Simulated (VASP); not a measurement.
A run of VASP 6.6.1:

INCAR

```
SYSTEM = Yb
PREC = Accurate
ENCUT = 690
EDIFF = 1E-6
ISMEAR = -1
SIGMA = 0.05
LREAL = .False.
LASPH = .True.
NELM = 300
ALGO = All
ISIF = 2
LWAVE = .False.
LCHARG = .False.
ISPIN = 2
MAGMOM = 1 1
LORBIT = 11
LMAXMIX = 6
GGA = PE
NBANDS = 35
GGA_COMPAT = .False.
ISEARCH = 1
KPAR = 4
```

The input KPOINTS:

```
regular mesh
0
Gamma
  8 8 4
  0 0 0
```

Contents of POSCAR:

```
Yb
1.0
    3.9559957897      0.0000000000      0.0000000000
   -1.9779978949      3.4259928511      0.0000000000
    0.0000000000      0.0000000000      6.5111455227
Yb
2
Direct
    0.6666666667      0.3333333333      0.7500000000
    0.3333333333      0.6666666667      0.2500000000
```

Potentials or basis: VASP PAW PBE potentials, release 64 (Yb).

Command:

```sh
$ cat potpaw_PBE.64/Yb/POTCAR > POTCAR
$ mpirun -np 4 vasp_std > vasp.out
```

Hardware: 4 MPI ranks on AMD EPYC 7R43 64-Core Processor (Zen 3), on a shared host.

Question: Estimate the wall time of this run.

Answer: It took 9.7 min on 4 MPI ranks on AMD EPYC 7R43 64-Core Processor (Zen 3) (shared host), peak memory 0.62 GiB a rank. Counts: scf iterations 86, k points 30.
